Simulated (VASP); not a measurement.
Here is a VASP 6.6.1 calculation.

Contents of INCAR:

```
PREC = Accurate
ENCUT = 600
EDIFF = 1E-6
ISMEAR = -1
SIGMA = 0.0233
LREAL = False
LASPH = True
NELM = 120
ALGO = Normal
ISIF = 2
LWAVE = False
LCHARG = False
GGA = RE
NBANDS = 14
GGA_COMPAT = False
```

Contents of KPOINTS:

```
Automatic mesh
0
Gamma
  10 10 10
```

The input POSCAR:

```
OsSe
1.0
    3.4000600000      0.0000000000      0.0000000000
    0.0000000000      3.4000600000      0.0000000000
    0.0000000000      0.0000000000      3.4000600000
Se Os
1 1
Direct
    0.5000000000      0.5000000000      0.5000000000
    0.0000000000      0.0000000000      0.0000000000
```

Potentials or basis: VASP PAW PBE potentials, release 64 (Se, Os).

The run is started by

```sh
$ cat potpaw_PBE.64/Se/POTCAR potpaw_PBE.64/Os/POTCAR > POTCAR
$ mpirun -np 1 vasp_std > vasp.out
```

**Question.** Predict the pressure.

**Answer.** -25.3 GPa.

**Question.** Estimate the band gap on the k mesh.

**Answer.** Zero (bands 7 and 8 overlap by 2.95 eV).

Caveat: the cell stands under tension; the PAW data sets were made with another functional, which shifts forces and pressure a little; spin-orbit coupling is left out, which moves the levels of the heavy elements.

Run time: the revPBE single point behind this (2 atoms in its input) needed 26 s of wall time on one MPI rank of Intel Xeon (Emerald Rapids). The host was shared, so the time is rough.
